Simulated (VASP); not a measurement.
# NCH5 in VASP: settings compared

The runs below take NCH5 through single point, with PBE+D4, revPBE+D3(BJ).

All numbers are computed with VASP 6.6.1; they aren't measurements. Logs are shortened: lines on timing, memory, paths and dates and some standing lists are left out, and cuts for length are marked.

## 1. The cell of the first run

The cell holds a molecule in a box, 7 atoms: a = 13.106 Å, b = 13.606 Å, c = 14.106 Å, α = 90.00°, β = 90.00°, γ = 90.00°.

## 2. Single point, PBE+D4

File INCAR:

```
SYSTEM = H5CN
PREC = Accurate
ENCUT = 520
EDIFF = 1E-6
ISMEAR = 0
SIGMA = 0.005
LREAL = .False.
LASPH = .True.
NELM = 120
ALGO = Normal
ISIF = 2
LWAVE = .False.
LCHARG = .True.
GGA = PE
IVDW = 13
LELF = .True.
LVHAR = .True.
NBANDS = 16
GGA_COMPAT = .False.
NELMDL = -8
```

File KPOINTS:

```
regular mesh
0
Gamma
  1 1 1
  0 0 0
```

File POSCAR:

```
H5CN
1.0
   13.1061477206      0.0000000000      0.0000000000
    0.0000000000     13.6061477206      0.0000000000
    0.0000000000      0.0000000000     14.1061477206
N C H
1 1 5
Direct
    0.5234137400      0.4892241600      0.5599146500
    0.4934070400      0.4993144500      0.4602390500
    0.5783220600      0.5395944600      0.5764198600
    0.4628982000      0.5042849800      0.6030772000
    0.4341713900      0.4447930100      0.4438095400
    0.4639860000      0.5724486600      0.4396397000
    0.5593059300      0.4827272400      0.4148545700
```

Potentials or basis: VASP PAW PBE potentials, release 64 (N, C, H).

Launch:

```bash
$ cat potpaw_PBE.64/N/POTCAR potpaw_PBE.64/C/POTCAR potpaw_PBE.64/H/POTCAR > POTCAR
$ mpirun -np 1 vasp_gam > vasp.out
```

OUTCAR:

```text
SYSTEM = H5CN
   PREC = Accurate
   ENCUT = 520
   EDIFF = 1E-6
   ISMEAR = 0
   LREAL = .False.
   LASPH = .True.
   NELM = 120
   ISIF = 2
   GGA = PE
   IVDW = 13
   NELMDL = -8

 ion  position               nearest neighbor table
   1  0.523  0.489  0.560-   4 1.02   3 1.02   2 1.47
   2  0.493  0.499  0.460-   7 1.10   5 1.10   6 1.11   1 1.47
   3  0.578  0.540  0.576-   1 1.02
   4  0.463  0.504  0.603-   1 1.02
   5  0.434  0.445  0.444-   2 1.10
   6  0.464  0.572  0.440-   2 1.11
   7  0.559  0.483  0.415-   2 1.10

  LATTYP: Found a simple orthorhombic cell.
 ALAT       =    13.1061477206
 B/A-ratio  =     1.0381500354
 C/A-ratio  =     1.0763000709

  Lattice vectors:

 A1 = (  13.1061477206,   0.0000000000,   0.0000000000)
 A2 = (   0.0000000000,  13.6061477206,   0.0000000000)
 A3 = (   0.0000000000,   0.0000000000,  14.1061477206)

Analysis of symmetry for initial positions (statically):
=====================================================================
 Subroutine PRICEL returns:
 Original cell was already a primitive cell.

 Routine SETGRP: Setting up the symmetry group for a
 simple orthorhombic supercell.

 Subroutine GETGRP returns: Found  1 space group operations
 (whereof  1 operations were pure point group operations)
 out of a pool of  8 trial point group operations.

The static configuration has the point symmetry C_1 .

Analysis of symmetry for dynamics (positions and initial velocities):
=====================================================================
 Subroutine PRICEL returns:
 Original cell was already a primitive cell.

 Routine SETGRP: Setting up the symmetry group for a
 simple orthorhombic supercell.

 Subroutine GETGRP returns: Found  1 space group operations
 (whereof  1 operations were pure point group operations)
 out of a pool of  8 trial point group operations.

The dynamic configuration has the point symmetry C_1 .

 Subroutine INISYM returns: Found  1 space group operations
 (whereof  1 operations are pure point group operations),
 and found     1 'primitive' translations

----------------------------------------------------------------------------------------

                                     Primitive cell

  volume of cell :    2515.4673

  direct lattice vectors                    reciprocal lattice vectors
    13.106147721  0.000000000  0.000000000     0.076300071  0.000000000  0.000000000
     0.000000000 13.606147721  0.000000000     0.000000000  0.073496189  0.000000000
     0.000000000  0.000000000 14.106147721     0.000000000  0.000000000  0.070891077

  length of vectors
    13.106147721 13.606147721 14.106147721     0.076300071  0.073496189  0.070891077

  position of ions in fractional coordinates (direct lattice)
     0.523413740  0.489224160  0.559914650
     0.493407040  0.499314450  0.460239050
     0.578322060  0.539594460  0.576419860
     0.462898200  0.504284980  0.603077200
     0.434171390  0.444793010  0.443809540
     0.463986000  0.572448660  0.439639700
     0.559305930  0.482727240  0.414854570

  ion indices of the primitive-cell ions
   primitive index   ion index
                 1           1
                 2           2
                 3           3
                 4           4
                 5           5
                 6           6
                 7           7

----------------------------------------------------------------------------------------

 KPOINTS: regular mesh

Automatic generation of k-mesh.
 Grid dimensions read from file:
 generate k-points for:    1    1    1

 Generating k-lattice:

  Cartesian coordinates                     Fractional coordinates (reciprocal lattice)
     0.076300071  0.000000000  0.000000000     1.000000000  0.000000000  0.000000000
     0.000000000  0.073496189  0.000000000     0.000000000  1.000000000  0.000000000
     0.000000000  0.000000000  0.070891077     0.000000000  0.000000000  1.000000000

  Length of vectors
     0.076300071  0.073496189  0.070891077

  Shift w.r.t. Gamma in fractional coordinates (k-lattice)
     0.000000000  0.000000000  0.000000000

 Subroutine IBZKPT returns following result:
 ===========================================

 Found      1 irreducible k-points:

 Following reciprocal coordinates:
            Coordinates               Weight
  0.000000  0.000000  0.000000      1.000000
   k-points           NKPTS =      1   k-points in BZ     NKDIM =      1   number of bands    NBANDS=     16
   number of dos      NEDOS =    301   number of ions     NIONS =      7
   total plane-waves  NPLWV = ******
   dimension x,y,z NGX =    98 NGY =  108 NGZ =  108
   dimension x,y,z NGXF=   196 NGYF=  216 NGZF=  216
   ions per type =               1   1   5
   NGX,Y,Z   is equivalent  to a cutoff of  12.43, 13.20, 12.73 a.u.
   NGXF,Y,Z  is equivalent  to a cutoff of  24.86, 26.39, 25.46 a.u.
 SYSTEM =  H5CN
   PREC   = accura    normal or accurate (medium, high low for compatibility)
   ISTART =      0    job   : 0-new  1-cont  2-samecut
   ICHARG =      2    charge: 1-file 2-atom 10-const
   ISPIN  =      1    spin polarized calculation?
   LNONCOLLINEAR =      F non collinear calculations
   LSORBIT =      F    spin-orbit coupling
   LASPH  =      T    aspherical Exc in radial PAW
   ENCUT  =  520.0 eV  38.22 Ry    6.18 a.u.  24.37 25.30 26.23*2*pi/ulx,y,z
   NELM   =    120;   NELMIN=  2; NELMDL= -8     # of ELM steps
   EDIFF  = 0.1E-05   stopping-criterion for ELM
   LREAL  =      F    real-space projection
   EDIFFG = 0.1E-04   stopping-criterion for IOM
   NSW    =      0    number of steps for IOM
   IBRION =     -1    ionic relax: 0-MD 1-quasi-New 2-CG
   NFREE  =      0    steps in history (QN), initial steepest desc. (CG)
   ISIF   =      2    stress and relaxation
   ISYM   =      2    0-nonsym 1-usesym 2-fastsym
   POTIM  = 0.5000    time-step for ionic-motion
   TEBEG  =    0.0;   TEEND  =   0.0 temperature during run
   PSTRESS=    0.0 pullay stress
   NELECT =      14.0000    total number of electrons
   NUPDOWN=      -1.0000    fix difference up-down
   EMIN   =  10.00;   EMAX   =-10.00  energy-range for DOS
   EFERMI =   0.00;   METHOD = LEGACY
   ISMEAR =     0;   SIGMA  =   0.01  broadening in eV -4-tet -1-fermi 0-gaus
   EFERMI_NEDOS =   21; number of points for ismear=-14 and -15
   IALGO  =     38    algorithm
   IMIX   =      4    mixing-type and parameters
     AMIX     =   0.40;   BMIX     =  1.00
     AMIX_MAG =   1.60;   BMIX_MAG =  1.00
  volume/ion in A,a.u.               =     359.35      2425.03
  Fermi-wavevector in a.u.,A,eV,Ry     =   0.290120  0.548248  1.145199  0.084170
  Thomas-Fermi vector in A             =   1.148531
   LORBIT       =      0    0 simple, 1 ext, 2 COOP (PROOUT), +10 PAW based schemes
   GGA     = PE    functional components
   LHFCALC =     F    Hartree Fock is set to
   AEXX    =    0.0000 exact exchange contribution
   IVDW    =    13    specifies the selected vdW correction
   LEPSILON=     F    determine dielectric tensor
   LRPA    =     F    only Hartree local field effects (RPA)
 non-spin polarized calculation
 Gauss-broadening in eV      SIGMA  =   0.01
  energy-cutoff  :      520.00
  volume of cell :     2515.47
 maximum number of plane-waves:     33860
 NGX is ok and might be reduce to    98

 number of electron      14.0000000 magnetization

 Free energy of the ion-electron system (eV)
  ---------------------------------------------------
  ext. energy  EPLUGINS =         0.00000000
  ---------------------------------------------------
  free energy    TOTEN  =       -35.67488839 eV

  energy without entropy =      -35.67488839  energy(sigma->0) =      -35.67488839

 E-fermi :  -5.2961     XC(G=0):  -0.3950

 val. band max:       -5.3469713946   @ k =   0.0000   0.0000   0.0000
 cond. band min:      -0.5882189124   @ k =   0.0000   0.0000   0.0000
 fundamental gap:      4.7587524822
 Fermi energy:        -5.2961149646

 k-point     1 :       0.0000    0.0000    0.0000
  band No.  band energies     occupation
      1     -21.6374      2.00000
      2     -16.0882      2.00000
      3     -11.8645      2.00000
      4     -10.6309      2.00000
      5      -9.6236      2.00000
      6      -8.6956      2.00000
      7      -5.3470      2.00000
      8      -0.5882      0.00000
      9       0.0759      0.00000
     10       0.3444      0.00000
     11       0.4029      0.00000
     12       0.5239      0.00000
     13       0.7208      0.00000
     14       0.7771      0.00000
     15       1.0913      0.00000
     16       1.2335      0.00000

------------------------ aborting loop because EDIFF is reached ----------------------------------------

  DFT-D4 for vdW energy calculation

  Edisp (eV):   -0.05688

  FORCE on cell =-STRESS in cart. coord.  units (eV):
  Direction    XX          YY          ZZ          XY          YZ          ZX
  --------------------------------------------------------------------------------------
  -------------------------------------------------------------------------------------
  Total      -0.07073    -0.09253     0.01458     0.00468     0.00149     0.02061
  in kB      -0.04505    -0.05893     0.00928     0.00298     0.00095     0.01313
  external pressure =       -0.03 kB  Pullay stress =        0.00 kB

 VOLUME and BASIS-vectors are now :
 -----------------------------------------------------------------------------
  energy-cutoff  :      520.00
  volume of cell :     2515.47
      direct lattice vectors                 reciprocal lattice vectors
    13.106147721  0.000000000  0.000000000     0.076300071  0.000000000  0.000000000
     0.000000000 13.606147721  0.000000000     0.000000000  0.073496189  0.000000000
     0.000000000  0.000000000 14.106147721     0.000000000  0.000000000  0.070891077

 POSITION                                       TOTAL-FORCE (eV/Angst)
 -----------------------------------------------------------------------------------
      6.85994      6.65646      7.89824        -0.005827      0.049820      0.040797
      6.46667      6.79375      6.49220        -0.003715     -0.014650     -0.032664
      7.57957      7.34180      8.13106         0.010208     -0.019101      0.010034
      6.06681      6.86138      8.50710         0.007236     -0.019390      0.011604
      5.69031      6.05192      6.26044        -0.005850     -0.009124     -0.008157
      6.08107      7.78882      6.20162        -0.008023      0.017226     -0.010092
      7.33035      6.56806      5.85200         0.005971     -0.004781     -0.011522
 -----------------------------------------------------------------------------------
    total drift:                                0.000095      0.000391     -0.000078

  FREE ENERGIE OF THE ION-ELECTRON SYSTEM (eV)
  ---------------------------------------------------
  free  energy   TOTEN  =       -35.7317671688 eV

  energy  without entropy=      -35.7317671688  energy(sigma->0) =      -35.73176717
```

Wall time 7.5 min (1 thread of Intel Xeon 8481C, shared host); peak memory 1.6 GiB.

Results:

| Property | Result |
| --- | --- |
| Free energy | -35.7318 eV |
| Largest force | 0.065 eV/Å |
| Gap between the frontier levels | 4.76 eV |
| Dispersion energy per atom | -0.008 eV |

Forces in eV/Å, atoms in the order of the input:
```
N   -0.006  0.050  0.041
C   -0.004 -0.015 -0.033
H    0.010 -0.019  0.010
H    0.007 -0.019  0.012
H   -0.006 -0.009 -0.008
H   -0.008  0.017 -0.010
H    0.006 -0.005 -0.012
```

## 3. Single point, revPBE+D3(BJ)

INCAR, as its differences from that of step 2:

```diff
@@ -12,7 +12,5 @@
 LWAVE = .False.
-LCHARG = .True.
-GGA = PE
-IVDW = 13
-LELF = .True.
-LVHAR = .True.
+LCHARG = .False.
+GGA = RE
+IVDW = 12
 NBANDS = 16
```

KPOINTS is that of step 2.

POSCAR is that of step 2.

Potentials or basis: VASP PAW PBE potentials, release 64 (N, C, H).

Launch:

```bash
$ cat potpaw_PBE.64/N/POTCAR potpaw_PBE.64/C/POTCAR potpaw_PBE.64/H/POTCAR > POTCAR
$ mpirun -np 1 vasp_gam > vasp.out
```

Wall time 4.3 min (1 thread of Intel Xeon (Emerald Rapids), shared host); peak memory 1.6 GiB.

The run converged. Its results:

| Property | Result |
| --- | --- |
| Free energy | -35.6600 eV |
| Largest force | 0.204 eV/Å |
| Gap between the frontier levels | 4.68 eV |
| Dispersion energy per atom | -0.029 eV |

Forces in eV/Å, atoms in the order of the input:
```
N    0.055 -0.022  0.195
C   -0.043  0.002 -0.171
H    0.015  0.007  0.010
H   -0.010  0.000  0.018
H   -0.028 -0.026 -0.010
H   -0.019  0.047 -0.018
H    0.031 -0.007 -0.025
```

Levels at points of the mesh, in eV from the valence-band top:
```tsv
k point	band 5	band 6	band 7	band 8	band 9	band 10
(0.00, 0.00, 0.00)	-4.27	-3.36	0.00	4.68	5.33	5.64
```

Caveat: the PAW data sets were made with another functional, which shifts forces and pressure a little.
